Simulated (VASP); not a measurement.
# InGa3Se2 (P6/mmm) in VASP: further runs

The runs below take InGa3Se2 through single point, relaxation of cell and atoms, with PBE.

Everything below comes from runs of VASP 6.6.1. Logs are shortened: lines on timing, memory, paths and dates and some standing lists are left out, and cuts for length are marked.

### Step 1. The cell of the first run

Symmetry: P6/mmm, No. 191, hexagonal system. The conventional cell has a = 6.543 Å, b = 6.543 Å, c = 3.628 Å, α = 90.00°, β = 90.00°, γ = 120.00°. Within 4.8 Å of In (site symmetry 6/mmm) lie 2 In at 3.63 Å and 12 Ga at 3.74 Å and 6 Se at 3.78 Å. Within 3.8 Å of Ga (site symmetry mmm) lie 4 Se at 2.62 Å and 6 Ga at 3.27 to 3.63 Å and 4 In at 3.74 Å. Within 3.8 Å of Se (site symmetry -6m2) lie 6 Ga at 2.62 Å and 5 Se at 3.63 to 3.78 Å and 3 In at 3.78 Å.

The cell was generated, and may not be a known phase.

### Step 2. Single point, PBE

The input, INCAR:

```
ALGO = Fast
EDIFF = 1E-6
ENCUT = 520
GGA = PE
ISIF = 2
ISMEAR = 0
LASPH = True
LCHARG = True
LELF = True
LREAL = False
LVHAR = True
LWAVE = False
NBANDS = 41
NELM = 60
PREC = Accurate
SIGMA = 0.1
```

The input, KPOINTS:

```
k-points
0
Gamma
  3 3 6
```

The input, POSCAR:

```
InGa3Se2
1.0
    6.5428376900      0.0000000000      0.0000000000
   -3.2714188500      5.6662636600      0.0000000000
    0.0000000000      0.0000000000      3.6280937200
In Ga Se
1 3 2
Direct
    0.0000000000      0.0000000000      0.0000000000
    0.5000000000      0.0000000000      0.5000000000
    0.5000000000      0.5000000000      0.5000000000
    0.0000000000      0.5000000000      0.5000000000
    0.3333333300      0.6666666700      0.0000000000
    0.6666666700      0.3333333300      0.0000000000
```

Potentials or basis: VASP PAW PBE potentials, release 64 (In_d, Ga_d, Se).

Launch:

```
> cat potpaw_PBE.64/In_d/POTCAR potpaw_PBE.64/Ga_d/POTCAR potpaw_PBE.64/Se/POTCAR > POTCAR
> mpirun -np 1 vasp_std > vasp.out
```

OUTCAR:

```text
EDIFF = 1E-6
   ENCUT = 520
   GGA = PE
   ISIF = 2
   ISMEAR = 0
   LASPH = True
   LREAL = False
   NELM = 60
   PREC = Accurate

 ion  position               nearest neighbor table
   1  0.000  0.000  0.000-
   2  0.500  0.000  0.500-   5 2.62   6 2.62   5 2.62   6 2.62
   3  0.500  0.500  0.500-   5 2.62   6 2.62   5 2.62   6 2.62
   4  0.000  0.500  0.500-   5 2.62   6 2.62   5 2.62   6 2.62
   5  0.333  0.667  0.000-   4 2.62   4 2.62   2 2.62   2 2.62   3 2.62   3 2.62
   6  0.667  0.333  0.000-   4 2.62   4 2.62   2 2.62   2 2.62   3 2.62   3 2.62

  LATTYP: Found a hexagonal cell.
 ALAT       =     6.5428376900
 C/A-ratio  =     0.5545137893

  Lattice vectors:

 A1 = (   6.5428376900,   0.0000000000,   0.0000000000)
 A2 = (  -3.2714188500,   5.6662636600,   0.0000000000)
 A3 = (   0.0000000000,   0.0000000000,   3.6280937200)

Analysis of symmetry for initial positions (statically):
=====================================================================
 Subroutine PRICEL returns:
 Original cell was already a primitive cell.

 Routine SETGRP: Setting up the symmetry group for a
 hexagonal supercell.

 Subroutine GETGRP returns: Found 24 space group operations
 (whereof 24 operations were pure point group operations)
 out of a pool of 24 trial point group operations.

The static configuration has the point symmetry D_6h.

Analysis of symmetry for dynamics (positions and initial velocities):
=====================================================================
 Subroutine PRICEL returns:
 Original cell was already a primitive cell.

 Routine SETGRP: Setting up the symmetry group for a
 hexagonal supercell.

 Subroutine GETGRP returns: Found 24 space group operations
 (whereof 24 operations were pure point group operations)
 out of a pool of 24 trial point group operations.

The dynamic configuration has the point symmetry D_6h.

 Subroutine INISYM returns: Found 24 space group operations
 (whereof 24 operations are pure point group operations),
 and found     1 'primitive' translations

----------------------------------------------------------------------------------------

                                     Primitive cell

  volume of cell :     134.5059

  direct lattice vectors                    reciprocal lattice vectors
     6.542837690  0.000000000  0.000000000     0.152838882  0.088241570  0.000000000
    -3.271418850  5.666263660  0.000000000     0.000000000  0.176483140  0.000000000
     0.000000000  0.000000000  3.628093720     0.000000000  0.000000000  0.275626838

  length of vectors
     6.542837690  6.542837699  3.628093720     0.176483140  0.176483140  0.275626838

  position of ions in fractional coordinates (direct lattice)
     0.000000000  0.000000000  0.000000000
     0.500000000  0.000000000  0.500000000
     0.500000000  0.500000000  0.500000000
     1.000000000  0.500000000  0.500000000
     0.333333330  0.666666670  0.000000000
     0.666666670  0.333333330  0.000000000

  ion indices of the primitive-cell ions
   primitive index   ion index
                 1           1
                 2           2
                 3           3
                 4           4
                 5           5
                 6           6

----------------------------------------------------------------------------------------

 KPOINTS: k-points

Automatic generation of k-mesh.
 Grid dimensions read from file:
 generate k-points for:    3    3    6

 Generating k-lattice:

  Cartesian coordinates                     Fractional coordinates (reciprocal lattice)
     0.050946294  0.029413857  0.000000000     0.333333333 -0.000000000  0.000000000
     0.000000000  0.058827713  0.000000000     0.000000000  0.333333333  0.000000000
     0.000000000  0.000000000  0.045937806     0.000000000  0.000000000  0.166666667

  Length of vectors
     0.058827713  0.058827713  0.045937806

  Shift w.r.t. Gamma in fractional coordinates (k-lattice)
     0.000000000  0.000000000  0.000000000

 Subroutine IBZKPT returns following result:
 ===========================================

 Found     12 irreducible k-points:

 Following reciprocal coordinates:
            Coordinates               Weight
  0.000000  0.000000  0.000000      1.000000
  0.333333  0.000000  0.000000      6.000000
  0.333333  0.333333  0.000000      2.000000
  0.000000  0.000000  0.166667      2.000000
  0.333333  0.000000  0.166667     12.000000
  0.333333  0.333333  0.166667      4.000000
  0.000000  0.000000  0.333333      2.000000
  0.333333  0.000000  0.333333     12.000000
  0.333333  0.333333  0.333333      4.000000
  0.000000  0.000000  0.500000      1.000000
  0.333333  0.000000  0.500000      6.000000
  0.333333  0.333333  0.500000      2.000000
   k-points           NKPTS =     12   k-points in BZ     NKDIM =     12   number of bands    NBANDS=     41
   number of dos      NEDOS =    301   number of ions     NIONS =      6
   total plane-waves  NPLWV =  70000
   dimension x,y,z NGX =    50 NGY =   50 NGZ =   28
   dimension x,y,z NGXF=   100 NGYF=  100 NGZF=   56
   ions per type =               1   3   2
   NGX,Y,Z   is equivalent  to a cutoff of  12.70, 12.70, 12.83 a.u.
   NGXF,Y,Z  is equivalent  to a cutoff of  25.41, 25.41, 25.66 a.u.
 SYSTEM =  unknown system
   PREC   = accura    normal or accurate (medium, high low for compatibility)
   ISTART =      0    job   : 0-new  1-cont  2-samecut
   ICHARG =      2    charge: 1-file 2-atom 10-const
   ISPIN  =      1    spin polarized calculation?
   LNONCOLLINEAR =      F non collinear calculations
   LSORBIT =      F    spin-orbit coupling
   LASPH  =      T    aspherical Exc in radial PAW
   ENCUT  =  520.0 eV  38.22 Ry    6.18 a.u.  12.17 12.17  6.75*2*pi/ulx,y,z
   NELM   =     60;   NELMIN=  2; NELMDL= -5     # of ELM steps
   EDIFF  = 0.1E-05   stopping-criterion for ELM
   LREAL  =      F    real-space projection
   EDIFFG = 0.1E-04   stopping-criterion for IOM
   NSW    =      0    number of steps for IOM
   IBRION =     -1    ionic relax: 0-MD 1-quasi-New 2-CG
   NFREE  =      0    steps in history (QN), initial steepest desc. (CG)
   ISIF   =      2    stress and relaxation
   ISYM   =      2    0-nonsym 1-usesym 2-fastsym
   POTIM  = 0.5000    time-step for ionic-motion
   TEBEG  =    0.0;   TEEND  =   0.0 temperature during run
   PSTRESS=    0.0 pullay stress
   NELECT =      64.0000    total number of electrons
   NUPDOWN=      -1.0000    fix difference up-down
   EMIN   =  10.00;   EMAX   =-10.00  energy-range for DOS
   EFERMI =   0.00;   METHOD = LEGACY
   ISMEAR =     0;   SIGMA  =   0.10  broadening in eV -4-tet -1-fermi 0-gaus
   EFERMI_NEDOS =   21; number of points for ismear=-14 and -15
   IALGO  =     68    algorithm
   IMIX   =      4    mixing-type and parameters
     AMIX     =   0.40;   BMIX     =  1.00
     AMIX_MAG =   1.60;   BMIX_MAG =  1.00
  volume/ion in A,a.u.               =      22.42       151.28
  Fermi-wavevector in a.u.,A,eV,Ry     =   1.278069  2.415200 22.224582  1.633461
  Thomas-Fermi vector in A             =   2.410633
   LORBIT       =      0    0 simple, 1 ext, 2 COOP (PROOUT), +10 PAW based schemes
   GGA     = PE    functional components
   LHFCALC =     F    Hartree Fock is set to
   AEXX    =    0.0000 exact exchange contribution
   IVDW    =     0    specifies the selected vdW correction
   LEPSILON=     F    determine dielectric tensor
   LRPA    =     F    only Hartree local field effects (RPA)
 non-spin polarized calculation
 RMM-DIIS sequential band-by-band and
 Gauss-broadening in eV      SIGMA  =   0.10
  energy-cutoff  :      520.00
  volume of cell :      134.51
 maximum number of plane-waves:      3639
 NGX is ok and might be reduce to    50

 number of electron      64.0000035 magnetization

 Free energy of the ion-electron system (eV)
  ---------------------------------------------------
  ext. energy  EPLUGINS =         0.00000000
  ---------------------------------------------------
  free energy    TOTEN  =       -17.43687186 eV

  energy without entropy =      -17.41338459  energy(sigma->0) =      -17.42512822

 E-fermi :   5.4847     XC(G=0): -10.1238

 val. band max:        5.4420417279   @ k =   0.0000   0.0000   0.0000
 cond. band min:       5.5741138846   @ k =   0.3333   0.3333   0.1667
 fundamental gap:      0.1320721568
 Fermi energy:         5.4847476632

 k-point     1 :       0.0000    0.0000    0.0000
  band No.  band energies     occupation
      1     -10.3152      2.00000
      2      -9.6519      2.00000
      3      -9.6087      2.00000
      4      -9.6009      2.00000
      5      -9.6009      2.00000
      6      -9.5657      2.00000
[... 33 lines left out ...]
     40      11.0360      0.00000
     41      11.7613      0.00000

 k-point     2 :       0.3333    0.0000    0.0000
  band No.  band energies     occupation
      1     -10.1559      2.00000
      2      -9.7105      2.00000
      3      -9.6292      2.00000
      4      -9.6017      2.00000
      5      -9.5832      2.00000
      6      -9.5712      2.00000
[... 33 lines left out ...]
     40      10.5195      0.00000
     41      10.9616      0.00000

 k-point     3 :       0.3333    0.3333    0.0000
  band No.  band energies     occupation
      1      -9.9343      2.00000
      2      -9.9343      2.00000
      3      -9.5979      2.00000
      4      -9.5979      2.00000
      5      -9.5844      2.00000
      6      -9.5733      2.00000
[... 33 lines left out ...]
     40      10.4798      0.00000
     41      10.9934      0.00000

 k-point     4 :       0.0000    0.0000    0.1667
  band No.  band energies     occupation
      1     -10.1491      2.00000
      2      -9.8574      2.00000
      3      -9.5988      2.00000
      4      -9.5988      2.00000
      5      -9.5977      2.00000
      6      -9.5636      2.00000
[... 33 lines left out ...]
     40      10.2892      0.00000
     41      10.8647      0.00000

 k-point     5 :       0.3333    0.0000    0.1667
  band No.  band energies     occupation
      1     -10.0465      2.00000
      2      -9.8727      2.00000
      3      -9.6048      2.00000
      4      -9.5881      2.00000
      5      -9.5778      2.00000
      6      -9.5688      2.00000
[... 33 lines left out ...]
     40      10.4370      0.00000
     41      11.0058      0.00000

 k-point     6 :       0.3333    0.3333    0.1667
  band No.  band energies     occupation
      1      -9.9355      2.00000
      2      -9.9355      2.00000
      3      -9.6050      2.00000
      4      -9.6050      2.00000
      5      -9.5835      2.00000
      6      -9.5605      2.00000
[... 33 lines left out ...]
     40       9.4654      0.00000
     41      11.4993      0.00000

 k-point     7 :       0.0000    0.0000    0.3333
  band No.  band energies     occupation
      1     -10.0874      2.00000
      2      -9.8095      2.00000
      3      -9.5946      2.00000
      4      -9.5946      2.00000
      5      -9.5898      2.00000
      6      -9.5898      2.00000
[... 33 lines left out ...]
     40      11.1223      0.00000
     41      11.5348      0.00000

 k-point     8 :       0.3333    0.0000    0.3333
  band No.  band energies     occupation
      1     -10.0374      2.00000
      2      -9.8624      2.00000
      3      -9.6300      2.00000
      4      -9.5883      2.00000
      5      -9.5839      2.00000
      6      -9.5630      2.00000
[... 33 lines left out ...]
     40      10.3501      0.00000
     41      11.4306      0.00000

 k-point     9 :       0.3333    0.3333    0.3333
  band No.  band energies     occupation
      1      -9.9562      2.00000
      2      -9.9562      2.00000
      3      -9.6008      2.00000
      4      -9.6008      2.00000
      5      -9.5832      2.00000
      6      -9.5719      2.00000
[... 33 lines left out ...]
     40      10.8316      0.00000
     41      11.0300      0.00000

 k-point    10 :       0.0000    0.0000    0.5000
  band No.  band energies     occupation
      1     -10.1685      2.00000
      2      -9.6751      2.00000
      3      -9.6028      2.00000
      4      -9.6028      2.00000
      5      -9.5926      2.00000
      6      -9.5926      2.00000
[... 33 lines left out ...]
     40      10.7040      0.00000
     41      11.5414      0.00000

 k-point    11 :       0.3333    0.0000    0.5000
  band No.  band energies     occupation
      1     -10.0955      2.00000
      2      -9.7969      2.00000
      3      -9.6416      2.00000
      4      -9.5957      2.00000
      5      -9.5867      2.00000
      6      -9.5617      2.00000
[... 33 lines left out ...]
     40      11.1010      0.00000
     41      11.2822      0.00000

 k-point    12 :       0.3333    0.3333    0.5000
  band No.  band energies     occupation
      1      -9.9708      2.00000
      2      -9.9708      2.00000
      3      -9.5959      2.00000
      4      -9.5959      2.00000
      5      -9.5879      2.00000
      6      -9.5771      2.00000
[... 33 lines left out ...]
     40       9.4269      0.00000
     41       9.4425      0.00000

------------------------ aborting loop because EDIFF is reached ----------------------------------------

  FORCE on cell =-STRESS in cart. coord.  units (eV):
  Direction    XX          YY          ZZ          XY          YZ          ZX
  --------------------------------------------------------------------------------------
  -------------------------------------------------------------------------------------
  Total        4.7328955      4.7328956      9.8797514     -0.0000000      0.0000000      0.0000000
  in kB       56.3762363     56.3762364    117.6833913     -0.0000000      0.0000000      0.0000000
  external PRESSURE =      76.8119547 kB  Pullay stress =       0.0000000 kB

 VOLUME and BASIS-vectors are now :
 -----------------------------------------------------------------------------
  energy-cutoff  :      520.00
  volume of cell :      134.51
      direct lattice vectors                 reciprocal lattice vectors
     6.542837690  0.000000000  0.000000000     0.152838882  0.088241570  0.000000000
    -3.271418850  5.666263660  0.000000000     0.000000000  0.176483140  0.000000000
     0.000000000  0.000000000  3.628093720     0.000000000  0.000000000  0.275626838

 POSITION                                       TOTAL-FORCE (eV/Angst)
 -----------------------------------------------------------------------------------
      0.00000      0.00000      0.00000        -0.000000      0.000000     -0.000000
      3.27142      0.00000      1.81405        -0.000000      0.000000     -0.000000
      1.63571      2.83313      1.81405        -0.000000      0.000000     -0.000000
     -1.63571      2.83313      1.81405        -0.000000      0.000000     -0.000000
     -0.00000      3.77751      0.00000        -0.000000      0.000000      0.000000
      3.27142      1.88875      0.00000         0.000000     -0.000000     -0.000000
 -----------------------------------------------------------------------------------
    total drift:                               -0.000000     -0.000000      0.000000

  FREE ENERGIE OF THE ION-ELECTRON SYSTEM (eV)
  ---------------------------------------------------
  free  energy   TOTEN  =       -17.4368718583 eV

  energy  without entropy=      -17.4133845891  energy(sigma->0) =      -17.42512822
```

Run time: 3.3 min. Hardware: 1 thread of Oxide Virtual Turin-like, shared host; peak memory 0.24 GiB.

What came out:

| Quantity | Value |
| --- | --- |
| Free energy | -17.4369 eV |
| Pressure | 7.7 GPa |
| Band gap on the k mesh | zero (bands 32 and 33 overlap by 1.55 eV) |

Stress tensor (GPa, compression positive):
```
 5.64  0.00  0.00
 0.00  5.64  0.00
 0.00  0.00 11.77
```

Caveat: the k points lie up to 0.37 Å⁻¹ apart, too coarse for converged energies and pressures of a metal; spin-orbit coupling is left out, which moves the levels of the heavy elements.

### Step 3. Single point, PBE

This run uses another cell than the first one, of 25.18 Å³/atom.

The input, INCAR:

```
SYSTEM = InGa3Se2
ALGO = Normal
EDIFF = 1E-6
ENCUT = 520
GGA = PE
ISIF = 2
ISMEAR = 0
LASPH = .TRUE.
LCHARG = .FALSE.
LREAL = .FALSE.
LWAVE = .FALSE.
NBANDS = 41
NELM = 80
PREC = Accurate
SIGMA = 0.1
```

The input, KPOINTS:

```
k-points
0
G
  3 3 6
  0 0 0
```

The input, POSCAR:

```
InGa3Se2
1.0
    6.3596832571      0.0000000028      0.0000000000
   -3.1798416310      5.5076472593      0.0000000000
    0.0000000000      0.0000000000      4.3132578254
In Ga Se
1 3 2
Direct
    0.0000000000      0.0000000000      0.0000000000
    0.5000000000      0.0000000000      0.5000000000
    0.5000000000      0.5000000000      0.5000000000
    0.0000000000      0.5000000000      0.5000000000
    0.3333333333      0.6666666667      0.0000000000
    0.6666666667      0.3333333333      0.0000000000
```

Potentials or basis: VASP PAW PBE potentials, release 64 (In_d, Ga_d, Se).

Launch:

```
> cat potpaw_PBE.64/In_d/POTCAR potpaw_PBE.64/Ga_d/POTCAR potpaw_PBE.64/Se/POTCAR > POTCAR
> mpirun -np 1 vasp_std > vasp.out
```

Wall time 1.8 min (1 thread of Oxide Virtual Turin-like, shared host); peak memory 0.26 GiB.

It converged, with:

* Free energy: -18.4328 eV
* Pressure: 0.1 GPa
* Band gap on the k mesh: zero (bands 32 and 33 overlap by 1.26 eV)

Stress tensor (GPa, compression positive):
```
0.03 0.00 0.00
0.00 0.03 0.00
0.00 0.00 0.21
```

Levels at points of the mesh, in eV from the Fermi level:
```
           k point  band 29  band 30  band 31  band 32  band 33  band 34  band 35  band 36
(0.00, 0.00, 0.00)    -3.56    -2.21    -0.49     0.58     0.58     1.00     1.00     2.59
(0.00, 0.00, 0.50)    -4.03    -2.28    -2.28    -0.60    -0.60    -0.41     2.69     2.74
```

Caveat: the k points lie up to 0.38 Å⁻¹ apart, too coarse for converged energies and pressures of a metal; spin-orbit coupling is left out, which moves the levels of the heavy elements.

### Step 4. Single point, PBE

This run uses another cell than the first one, of 24.60 Å³/atom.

The input, INCAR:

```
SYSTEM = InGa3Se2
PREC = Accurate ; ENCUT = 520
EDIFF = 1E-6 ; ISMEAR = 0
SIGMA = 0.1 ; LREAL = .False.
LASPH = .True. ; NELM = 60
ALGO = Fast ; ISIF = 2
LWAVE = .False. ; LCHARG = .False.
GGA = PE ; NBANDS = 41
```

The input, KPOINTS:

```
regular mesh
0
Gamma
  6 6 10
  0 0 0
```

POSCAR, as its differences from that of step 3:

```diff
@@ -2,5 +2,5 @@
 1.0
-    6.3596832571      0.0000000028      0.0000000000
-   -3.1798416310      5.5076472593      0.0000000000
-    0.0000000000      0.0000000000      4.3132578254
+    6.1986204482      0.0000000000      0.0000000000
+   -3.0993102241      5.3681627765      0.0000000000
+    0.0000000000      0.0000000000      4.4360292154
 In Ga Se
```

Launch:

```
> cat potpaw_PBE.64/In_d/POTCAR potpaw_PBE.64/Ga_d/POTCAR potpaw_PBE.64/Se/POTCAR > POTCAR
> mpirun -np 1 vasp_std > vasp.out
```

Wall time 10 min (1 thread of Oxide Virtual Turin-like, shared host); peak memory 0.38 GiB.

The run converged. Its results:

* Free energy: -18.5073 eV
* Pressure: 0.0 GPa
* Band gap on the k mesh: zero (bands 32 and 33 overlap by 1.06 eV)

Levels at points of the mesh, in eV from the Fermi level:
| k point | band 28 | band 29 | band 30 | band 31 | band 32 | band 33 | band 34 | band 35 | band 36 | band 37 |
| --- | --- | --- | --- | --- | --- | --- | --- | --- | --- | --- |
| (0.00, 0.00, 0.00) | -3.32 | -3.32 | -2.11 | -0.74 | 0.53 | 0.53 | 1.37 | 1.37 | 2.61 | 2.61 |
| (0.50, 0.00, 0.00) | -3.03 | -1.94 | -1.75 | -1.75 | 0.09 | 0.75 | 1.28 | 2.17 | 2.31 | 2.43 |
| (0.00, 0.00, 0.50) | -3.77 | -3.77 | -2.09 | -2.09 | -0.53 | -0.53 | -0.17 | 2.65 | 3.21 | 3.21 |
| (0.50, 0.00, 0.50) | -2.83 | -2.30 | -1.86 | -1.07 | 0.14 | 0.49 | 2.18 | 2.30 | 2.33 | 2.58 |

Caveat: spin-orbit coupling is left out, which moves the levels of the heavy elements.

(Part 1 of 2 ends here.)

The gap in the log of VASP goes by the Fermi energy; the results here count the filled bands.